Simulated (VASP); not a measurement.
Set up this calculation in VASP 6.6.1, as the native input.

```
Task                   : single point
Functional             : PBEsol
Potentials or basis    : VASP PAW PBE potentials, release 64 (O, S, Mg)
Cutoff                 : 600 eV
k mesh                 : 6 × 6 × 6
Occupations            : gaussian, width 0.01 eV
Spin                   : no spin polarisation
Dipole correction      : no
Further INCAR settings : ALGO = Normal; EDIFF = 1e-06; NBANDS = 16
```

The structure of Mg2SO lies in POSCAR:

```
Mg2SO
1.0
    1.7971240717      1.0375700665      6.0296711676
   -1.7971240717      1.0375700665      6.0296711676
    0.0000000000     -2.0751401331      6.0296711676
O S Mg
1 1 2
Direct
    0.0011113206      0.0011113206      0.0011113206
    0.5026099124      0.5026099124      0.5026099124
    0.6367192939      0.6367192939      0.6367192939
    0.1095594730      0.1095594730      0.1095594730
```

These files were run (other wordings do the same):

INCAR

```
PREC = Accurate
ENCUT = 600
EDIFF = 1E-6
ISMEAR = 0
SIGMA = 0.01
LREAL = F
LASPH = T
NELM = 120
ALGO = Normal
ISIF = 2
LWAVE = F
LCHARG = F
GGA = PS
NBANDS = 16
GGA_COMPAT = F
```

KPOINTS

```
regular mesh
0
Gamma
  6 6 6
```

Potentials or basis: VASP PAW PBE potentials, release 64 (O, S, Mg).

Launch:

```sh
$ cat potpaw_PBE.64/O/POTCAR potpaw_PBE.64/S/POTCAR potpaw_PBE.64/Mg/POTCAR > POTCAR
$ mpirun -np 1 vasp_std > vasp.out
```

It gave:

```yaml
Pressure: -0.2 GPa
Largest_force: 0.096 eV/Å
Band_gap_on_the_k_mesh: 1.17 eV
```

Caveat: the PAW data sets were made with another functional, which shifts forces and pressure a little.

Run time: 100 s on 1 thread of Intel(R) Xeon(R) Processor (Emerald Rapids) (shared host), peak memory 0.4 GiB.
